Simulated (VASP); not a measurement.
Ti2BN, 4 atoms in the cell. The structure is tetragonal, space group P4/mmm (No. 123). The conventional cell has a = 3.979 Å, b = 3.979 Å, c = 2.573 Å, α = 90.00°, β = 90.00°, γ = 90.00°. Ti (site symmetry mmm) has 4 B at 2.37 Å and 4 N at 2.37 Å and 6 Ti at 2.57 to 2.81 Å within 3.1 Å. B (site symmetry 4/mmm) has 8 Ti at 2.37 Å and 2 B at 2.57 Å and 4 N at 2.81 Å within 3.1 Å. N (site symmetry 4/mmm) has 8 Ti at 2.37 Å and 2 N at 2.57 Å and 4 B at 2.81 Å within 3.1 Å. The cell was generated, and may not be a known phase.

```yaml
Program: VASP 6.6.1
Task: single point
Functional: PBE
Potentials_or_basis: VASP PAW PBE potentials, release 64 (Ti_sv, B, N)
Cutoff: 600 eV
k_mesh: 3 × 3 × 4
Occupations: gaussian, width 0.15 eV
Spin: collinear spin
Starting_moments: "[1.0, 1.0, 0.0, 0.0] μB"
Dipole_correction: no
Further_INCAR_settings: ALGO = Normal; EDIFF = 1e-06; NBANDS = 28
```

Potentials or basis: VASP PAW PBE potentials, release 64 (Ti_sv, B, N).

Launch:

```sh
$ cat potpaw_PBE.64/Ti_sv/POTCAR potpaw_PBE.64/B/POTCAR potpaw_PBE.64/N/POTCAR > POTCAR
$ mpirun -np 1 vasp_std > vasp.out
```

Hardware: 1 thread of Intel(R) Xeon(R) Processor (Emerald Rapids) (shared host).

Task: Estimate the wall time of this run.

Result: Run time: 32 s on 1 thread of Intel(R) Xeon(R) Processor (Emerald Rapids) (shared host), peak memory 0.19 GiB. Counts: scf iterations 17, k points 9.
